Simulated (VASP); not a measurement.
Write the native input for VASP 6.6.1 that does the following.

```
Task                   : electric field gradients
Functional             : PBE
Potentials or basis    : VASP PAW PBE potentials, release 64 (Ti_sv)
Cutoff                 : 520 eV
k mesh                 : 15 × 15 × 15
Occupations            : fermi-dirac, width 0.05 eV
Spin                   : no spin polarisation
Dipole correction      : no
Further INCAR settings : ALGO = Normal; EDIFF = 1e-08; NBANDS = 12
```

The structure of Ti lies in POSCAR:

```
Ti
1.0
    2.6837543869      0.0000000000      0.0000000000
    0.0000000000      2.6837543869      0.0000000000
    0.0000000000      0.0000000000      2.6837543869
Ti
1
Direct
    0.0000000000      0.0000000000      0.0000000000
```

This cell differs from its parent crystal: volume scaled by 1.05.

These files were run (other wordings do the same):

INCAR

```
SYSTEM = Ti
ALGO = Normal ; EDIFF = 1E-8
ENCUT = 520 ; GGA = PE
ISIF = 2 ; ISMEAR = -1
LASPH = .TRUE. ; LCHARG = .FALSE.
LEFG = .TRUE. ; LREAL = .FALSE.
LWAVE = .FALSE. ; NBANDS = 12
NELM = 100 ; PREC = Accurate
SIGMA = 0.05
```

KPOINTS

```
k-points
0
G
  15 15 15
  0 0 0
```

Potentials or basis: VASP PAW PBE potentials, release 64 (Ti_sv).

Run with:

```sh
$ cat potpaw_PBE.64/Ti_sv/POTCAR > POTCAR
$ mpirun -np 1 vasp_std > vasp.out
```

It gave:

```yaml
Pressure: -3.5 GPa
Band_gap_on_the_k_mesh: zero (band 6 reaches 7.67 eV, above the bottom of band 7 at 5.86 eV)
```

Caveat: without QUAD_EFG the Cq values of the log hold for a quadrupole moment of 1 mb, not for the nuclei.

Run time: 9.8 s on 1 thread of Intel(R) Xeon(R) 6975P-C (Granite Rapids) (shared host), peak memory 0.13 GiB.
